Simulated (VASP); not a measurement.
Al5P2, 7 atoms in the cell. Symmetry: P4mm, No. 99, tetragonal system. Conventional cell: a = 4.496 Å, b = 4.496 Å, c = 5.613 Å, α = 90.00°, β = 90.00°, γ = 90.00°. Al (site symmetry 4mm) has 8 Al at 2.42 Å and 4 P at 2.86 Å within 3.2 Å. Within 2.3 Å of Al (site symmetry m) lie 3 Al at 1.76 to 1.94 Å and 1 P at 1.78 Å. Within 2.4 Å of P (site symmetry 2mm) lie 2 Al at 1.78 Å. The cell was generated, and may not be a known phase.

| Item | Value |
| --- | --- |
| Program | VASP 6.6.1 |
| Task | relaxation of cell and atoms |
| Functional | PBE |
| Potentials or basis | VASP PAW PBE potentials, release 64 (Al, P) |
| Cutoff | 500 eV |
| k mesh | 4 × 4 × 3 |
| Occupations | gaussian, width 0.2 eV |
| Spin | no spin polarisation |
| Dipole correction | no |
| Further INCAR settings | ALGO = Normal; EDIFF = 1e-07; IBRION = 2; EDIFFG = -0.08; NSW = 36; ISIF = 3 |

Potentials or basis: VASP PAW PBE potentials, release 64 (Al, P).

Launch:

```sh
$ cat potpaw_PBE.64/Al/POTCAR potpaw_PBE.64/P/POTCAR > POTCAR
$ mpirun -np 1 vasp_std > vasp.out
```

Hardware: 1 thread of Intel Xeon 8481C (shared host).

How long does it take, and how much memory?

Run time: 9 min on 1 thread of Intel Xeon 8481C (shared host), peak memory 0.23 GiB. Counts: scf iterations 295, k points 12, ion steps 24.
